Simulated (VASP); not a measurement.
A run of VASP 6.6.1 is set up as follows.

Contents of INCAR:

```
SYSTEM = GaN
PREC = Accurate
ENCUT = 520
EDIFF = 1E-7
ISMEAR = 0
SIGMA = 0.05
LREAL = .False.
LASPH = .True.
NELM = 60
ALGO = Normal
ISIF = 2
LWAVE = .False.
LCHARG = .False.
NBANDS = 46
```

The input KPOINTS:

```
Automatic mesh
0
Gamma
  6 6 6
  0 0 0
```

Contents of POSCAR:

```
GaN
1.0
    4.5070012150      0.0000000000      0.0000000000
    0.0000000000     -4.5070012150      0.0000000000
    0.0000000000      0.0000000000     -4.5070012150
Ga N
4 4
Direct
    0.0000000000      0.5000000000      0.6331262122
    0.5000000000      0.0000000000      0.5000000000
    0.5000000000      0.5000000000      0.0000000000
    0.0000000000      0.0000000000      0.0000000000
    0.7500000000      0.7500000000      0.7500000000
    0.2500000000      0.2500000000      0.7500000000
    0.2500000000      0.7500000000      0.2500000000
    0.7500000000      0.2500000000      0.2500000000
```

Potentials or basis: VASP PAW LDA potentials, release 64 (Ga_d, N).

Command:

```console
$ cat potpaw_LDA.64/Ga_d/POTCAR potpaw_LDA.64/N/POTCAR > POTCAR
$ mpirun -np 1 vasp_std > vasp.out
```

Q: What does it give for the largest force?

A: 7.597 eV/Å.

Q: Predict the band gap on the k mesh.

A: 0.90 eV, direct.

Q: Estimate the pressure.

A: 3.8 GPa.

Forces on the atoms (eV/Å):
```
Ga   0.000  0.000  7.597
Ga   0.000  0.000  1.735
Ga   0.000  0.000 -2.455
Ga   0.000  0.000 -2.455
N   -3.002 -3.002 -1.793
N    3.002  3.002 -1.793
N   -0.144  0.144 -0.419
N    0.144 -0.144 -0.419
```

Caveat: the cell differs from its parent crystal (atom 1 (Ga) moved -0.600 Å along Cartesian [0 0 1]); forces of over 1 eV/Å act on the atoms, so gaps and moduli don't describe the material at rest.

Cost: the LDA single point behind this (8 atoms in its input) took 4.1 min of wall time on one MPI rank of Intel Xeon Platinum 8375C (Ice Lake). The host was shared with other jobs, which can slow a run.
